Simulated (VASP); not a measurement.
# Se (P-1) in VASP: electric field gradients with PBEsol

Aim: the electric field gradients of Se with PBEsol.

Everything below comes from runs of VASP 6.6.1. Logs are shortened: lines on timing, memory, paths and dates and some standing lists are left out, and cuts for length are marked.

## (1) The cell of the first run

The typed cell holds 6 atoms: a = 6.583 Å, b = 6.823 Å, c = 6.768 Å, α = 115.75°, β = 114.31°, γ = 115.92°.

## (2) Electric field gradients, PBEsol (equal xy, yz and zx shear strains of -3 %)

Input file INCAR:

```
SYSTEM = Se
PREC = Accurate ; ENCUT = 400
EDIFF = 1E-8 ; ISMEAR = -1
SIGMA = 0.01 ; LREAL = .FALSE.
LASPH = .TRUE. ; NELM = 120
ALGO = Normal ; ISIF = 2
LWAVE = .FALSE. ; LCHARG = .FALSE.
GGA = PS ; LEFG = .TRUE.
NBANDS = 27 ; GGA_COMPAT = .FALSE.
```

Input file KPOINTS:

```
Automatic mesh
0
G
  6 6 6
  0 0 0
```

Input file POSCAR:

```
Se
1.0
    5.6096560099      3.1725668516      1.3419161001
   -5.7523437139      3.3429968474      1.5123460959
    0.0762528540     -6.5819985491      1.5747278040
Se
6
Direct
    0.2806600000      0.1625100000      0.9181800000
    0.9181800000      0.2806600000      0.1625100000
    0.1625100000      0.9181800000      0.2806600000
    0.7193400000      0.8374900000      0.0818200000
    0.0818200000      0.7193400000      0.8374900000
    0.8374900000      0.0818200000      0.7193400000
```

Potentials or basis: VASP PAW PBE potentials, release 64 (Se).

Run with:

```bash
cat potpaw_PBE.64/Se/POTCAR > POTCAR
mpirun -np 1 vasp_std > vasp.out
```

OUTCAR:

```text
SYSTEM = Se
   PREC = Accurate
   ENCUT = 400
   EDIFF = 1E-8
   ISMEAR = -1
   LREAL = .FALSE.
   LASPH = .TRUE.
   NELM = 120
   ISIF = 2
   GGA = PS

 ion  position               nearest neighbor table
   1  0.281  0.163  0.918-   6 2.31   5 2.38
   2  0.918  0.281  0.163-   6 2.38   4 2.38
   3  0.163  0.918  0.281-   4 2.31   5 2.38
   4  0.719  0.837  0.082-   3 2.31   2 2.38
   5  0.082  0.719  0.837-   3 2.38   1 2.38
   6  0.837  0.082  0.719-   1 2.31   2 2.38

  LATTYP: Found a triclinic cell.
 ALAT       =     9.8802061670
 B/A-ratio  =     0.7330787020
 C/A-ratio  =     1.0141151849
 COS(alpha) =     0.0074390022
 COS(beta)  =     0.3477858209
 COS(gamma) =     0.9114770833

  Lattice vectors:

 A1 = (  -5.6194740139,   3.4758665476,  -7.3456339041)
 A2 = (  -5.6859088639,   3.4094316975,  -2.9166439041)
 A3 = (   5.7425257099,   3.3054365518,  -7.5160638999)

Analysis of symmetry for initial positions (statically):
=====================================================================
 Subroutine PRICEL returns:
 Original cell was already a primitive cell.

 Routine SETGRP: Setting up the symmetry group for a
 triclinic supercell.

 Subroutine GETGRP returns: Found  2 space group operations
 (whereof  2 operations were pure point group operations)
 out of a pool of  2 trial point group operations.

The static configuration has the point symmetry S_2 .

Analysis of symmetry for dynamics (positions and initial velocities):
=====================================================================
 Subroutine PRICEL returns:
 Original cell was already a primitive cell.

 Routine SETGRP: Setting up the symmetry group for a
 triclinic supercell.

 Subroutine GETGRP returns: Found  2 space group operations
 (whereof  2 operations were pure point group operations)
 out of a pool of  2 trial point group operations.

The dynamic configuration has the point symmetry S_2 .

 Subroutine INISYM returns: Found  2 space group operations
[... 155 lines left out ...]
 val. band max:        2.2887023734   @ k =   0.5000   0.5000   0.5000
 cond. band min:       3.2648417634   @ k =   0.1667  -0.1667   0.1667
 fundamental gap:      0.9761393900
 Fermi energy:         2.5206489817

 k-point     1 :       0.0000    0.0000    0.0000
  band No.  band energies     occupation
      1     -13.5587      2.00000
      2     -11.9880      2.00000
      3     -11.6457      2.00000
      4      -9.6698      2.00000
      5      -9.4631      2.00000
      6      -7.8767      2.00000
[... 709 lines left out ...]
     26       9.1327      0.00000
     27       9.3918      0.00000

 [... further k-points ...]

------------------------ aborting loop because EDIFF is reached ----------------------------------------

  FORCE on cell =-STRESS in cart. coord.  units (eV):
  Direction    XX          YY          ZZ          XY          YZ          ZX
  --------------------------------------------------------------------------------------
  -------------------------------------------------------------------------------------
  Total        1.3664185     -0.5757071      0.4424215      1.1063395      0.5185163      1.3914498
  in kB       13.2729316     -5.5922258      4.2975348     10.7466117      5.0366936     13.5160774
  external PRESSURE =       3.9927469 kB  Pullay stress =       0.0000000 kB

 VOLUME and BASIS-vectors are now :
 -----------------------------------------------------------------------------
  energy-cutoff  :      400.00
  volume of cell :      164.94
      direct lattice vectors                 reciprocal lattice vectors
     5.609656010  3.172566852  1.341916100     0.092267000  0.055618198  0.228003389
    -5.752343714  3.342996847  1.512346096    -0.083838807  0.052936384  0.225321575
     0.076252854 -6.581998549  1.574727804     0.001891577 -0.098234811  0.224339963

 POSITION                                       TOTAL-FORCE (eV/Angst)
 -----------------------------------------------------------------------------------
      0.70961     -4.60978      2.06828         0.682035      0.303487      0.304785
      3.54861      2.78159      1.91248        -0.145659     -0.031950      0.087723
     -4.34866      1.73774      2.04864         0.533596     -0.034856      0.278006
     -0.77604      4.54334      2.36071        -0.682035     -0.303487     -0.304785
     -3.61505     -2.84803      2.51651         0.145659      0.031950     -0.087723
      4.28223     -1.80418      2.38035        -0.533596      0.034856     -0.278006
 -----------------------------------------------------------------------------------
    total drift:                               -0.000000     -0.000000      0.000000

  FREE ENERGIE OF THE ION-ELECTRON SYSTEM (eV)
  ---------------------------------------------------
  free  energy   TOTEN  =       -22.6719547564 eV

  energy  without entropy=      -22.6719547564  energy(sigma->0) =      -22.67195476

 Electric field gradients (V/A^2)
---------------------------------------------------------------------
 ion       V_xx      V_yy      V_zz      V_xy      V_xz      V_yz
---------------------------------------------------------------------
   1     297.701  -100.508  -197.193  -142.114   130.289   339.736
   2    -112.673   310.063  -197.390  -128.359  -377.464   -74.642
   3     120.756    91.477  -212.233   228.832   198.409  -303.257
   4     297.701  -100.508  -197.193  -142.114   130.289   339.736
   5    -112.673   310.063  -197.390  -128.359  -377.464   -74.642
   6     120.756    91.477  -212.233   228.832   198.409  -303.257
---------------------------------------------------------------------

 Electric field gradients after diagonalization (V/A^2)
 (convention: |V_zz| > |V_xx| > |V_yy|)
----------------------------------------------------------------------
 ion       V_xx      V_yy      V_zz     asymmetry (V_yy - V_xx)/ V_zz
----------------------------------------------------------------------
   1     344.750   191.300  -536.050       0.286
   2     349.528   208.379  -557.906       0.253
   3     348.940   181.018  -529.958       0.317
   4     344.750   191.300  -536.050       0.286
   5     349.528   208.379  -557.906       0.253
   6     348.940   181.018  -529.958       0.317
----------------------------------------------------------------------

           NMR quadrupolar parameters

 Cq : quadrupolar parameter    Cq=e*Q*V_zz/h
 eta: asymmetry parameters     (V_yy - V_xx)/ V_zz
 Q  : nuclear electric quadrupole moment in mb (millibarn)
----------------------------------------------------------------------
 ion       Cq(MHz)       eta       Q (mb)
----------------------------------------------------------------------
   1      -1.296       0.286       1.000
   2      -1.349       0.253       1.000
   3      -1.281       0.317       1.000
   4      -1.296       0.286       1.000
   5      -1.349       0.253       1.000
   6      -1.281       0.317       1.000
----------------------------------------------------------------------
```

OSZICAR:

```text
N       E                     dE             d eps       ncg     rms          rms(c)
DAV:   1     0.171798851503E+03    0.17180E+03   -0.12623E+04  6048   0.908E+02
DAV:   2    -0.883806511591E+01   -0.18064E+03   -0.17492E+03  7873   0.174E+02
DAV:   3    -0.228035713197E+02   -0.13966E+02   -0.13847E+02  7884   0.530E+01
DAV:   4    -0.229524121985E+02   -0.14884E+00   -0.14857E+00  7079   0.635E+00
DAV:   5    -0.229537902364E+02   -0.13780E-02   -0.13778E-02  7407   0.613E-01    0.985E+00
DAV:   6    -0.227562080148E+02    0.19758E+00   -0.98587E-02  6851   0.149E+00    0.599E+00
DAV:   7    -0.226727159510E+02    0.83492E-01   -0.20478E-01  6860   0.212E+00    0.286E-01
DAV:   8    -0.226718405294E+02    0.87542E-03   -0.16435E-02  6594   0.628E-01    0.118E-01
DAV:   9    -0.226719231650E+02   -0.82636E-04   -0.44043E-04  7686   0.995E-02    0.443E-02
DAV:  10    -0.226719508674E+02   -0.27702E-04   -0.34487E-05  6701   0.305E-02    0.120E-02
DAV:  11    -0.226719541132E+02   -0.32459E-05   -0.39002E-06  7436   0.101E-02    0.480E-03
DAV:  12    -0.226719547040E+02   -0.59071E-06   -0.11312E-06  6790   0.541E-03    0.151E-03
DAV:  13    -0.226719547239E+02   -0.19951E-07   -0.14549E-07  7332   0.185E-03    0.638E-04
DAV:  14    -0.226719547659E+02   -0.42004E-07   -0.24993E-08  5819   0.774E-04    0.261E-04
DAV:  15    -0.226719547564E+02    0.95167E-08   -0.46691E-09  3989   0.339E-04
   1 F= -.22671955E+02 E0= -.22671955E+02  d E =-.239307E-12
```

stdout:

```text
POSCAR found type information on POSCAR Se
 POSCAR found :  1 types and       6 ions
 scaLAPACK will be used
 -----------------------------------------------------------------------------
|                                                                             |
|                                                                             |
|     You enforced a specific xc type in the INCAR file but a different       |
|     I HOPE YOU KNOW WHAT YOU ARE DOING!                                     |
|                                                                             |
 -----------------------------------------------------------------------------

 LDA part: xc-table for (Slater+PW92), standard interpolation
 POSCAR, INCAR and KPOINTS ok, starting setup
 FFT: planning ... GRIDC
 FFT: planning ... GRID_SOFT
 FFT: planning ... GRID
 WAVECAR not read
 entering main loop
ion   1
     0.0000499     2.4986558    -6.2051315     3.1121190    -2.3856312    -3.6102593
     0.0000687     2.4986558    -6.2051315     3.1121190    -2.3856312    -3.6102593
     0.0000946     2.4986557    -6.2051314     3.1121190    -2.3856312    -3.6102592
     0.0001302     2.4986557    -6.2051313     3.1121189    -2.3856311    -3.6102592
[... 56 lines left out ...]
     0.0000499  -209.2562260   277.6261399   168.1314274  -181.1846840   -13.0096552
     0.0000687  -209.2511088   277.6193967   168.1273516  -181.1802934   -13.0093562
     0.0000946  -209.2428134   277.6084666   168.1207454  -181.1731792   -13.0088745
     0.0001302  -209.2294329   277.5908380   168.1100913  -181.1617097   -13.0081026
```

Wall time 12 min (1 thread of Oxide Virtual Turin-like, shared host); peak memory 0.42 GiB.

Results:

| Item | Value |
| --- | --- |
| Free energy | -22.6720 eV |
| Pressure | 0.4 GPa |
| Largest force | 0.806 eV/Å |
| Band gap on the k mesh | 0.98 eV (least direct gap 1.25 eV) |
| Largest electric field gradient by atom | Se -536.0, -557.9, -530.0 (each value once) V/Å² |

Forces in eV/Å, atoms in the order of the input:
```
Se   0.682  0.303  0.305
Se  -0.146 -0.032  0.088
Se   0.534 -0.035  0.278
Se  -0.682 -0.303 -0.305
Se   0.146  0.032 -0.088
Se  -0.534  0.035 -0.278
```

Stress tensor (GPa, compression positive):
```
 1.33  1.07  1.35
 1.07 -0.56  0.50
 1.35  0.50  0.43
```

Levels at points of the mesh, in eV from the valence-band top:
| k point | band 14 | band 15 | band 16 | band 17 | band 18 | band 19 | band 20 | band 21 | band 22 | band 23 |
| --- | --- | --- | --- | --- | --- | --- | --- | --- | --- | --- |
| (0.00, 0.00, 0.00) | -1.35 | -0.85 | -0.78 | -0.78 | -0.64 | 1.47 | 1.88 | 2.41 | 2.59 | 2.96 |
| (0.50, 0.00, 0.00) | -1.54 | -1.30 | -0.92 | -0.55 | -0.38 | 1.48 | 1.78 | 2.40 | 2.87 | 3.16 |
| (0.00, 0.50, 0.00) | -1.51 | -1.41 | -0.96 | -0.44 | -0.34 | 1.82 | 1.95 | 2.46 | 2.98 | 3.19 |
| (0.50, 0.50, 0.00) | -1.53 | -1.45 | -1.21 | -1.00 | -0.34 | 1.31 | 1.60 | 2.45 | 2.88 | 3.46 |
| (0.00, 0.00, 0.50) | -1.57 | -1.36 | -0.98 | -0.31 | -0.25 | 1.43 | 1.78 | 2.70 | 2.92 | 3.11 |
| (0.50, 0.00, 0.50) | -1.48 | -1.45 | -1.12 | -0.98 | -0.43 | 1.40 | 1.52 | 2.07 | 2.85 | 3.24 |
| (0.00, 0.50, 0.50) | -1.52 | -1.49 | -1.27 | -0.80 | -0.42 | 1.39 | 1.84 | 2.13 | 2.98 | 3.47 |
| (0.50, 0.50, 0.50) | -1.58 | -1.57 | -1.42 | -1.26 | 0.00 | 1.26 | 1.44 | 1.84 | 3.46 | 4.03 |

Electric field gradients, principal values (V/Å²):
| atom | least | middle | greatest (by size) |
| --- | --- | --- | --- |
| 1 Se | 191.300 | 344.750 | -536.050 |
| 2 Se | 208.379 | 349.528 | -557.906 |
| 3 Se | 181.018 | 348.940 | -529.958 |
| 4 Se | 191.300 | 344.750 | -536.050 |
| 5 Se | 208.379 | 349.528 | -557.906 |
| 6 Se | 181.018 | 348.940 | -529.958 |

Caveat: the cell differs from its parent crystal (equal xy, yz and zx shear strains of -3 %); this functional lacks dispersion, which holds the molecules together, so the pressure and a relaxed volume are unreliable; without QUAD_EFG the Cq values of the log hold for a quadrupole moment of 1 mb, not for the nuclei; the PAW data sets were made with another functional, which shifts forces and pressure a little. A k mesh can miss the band edges.
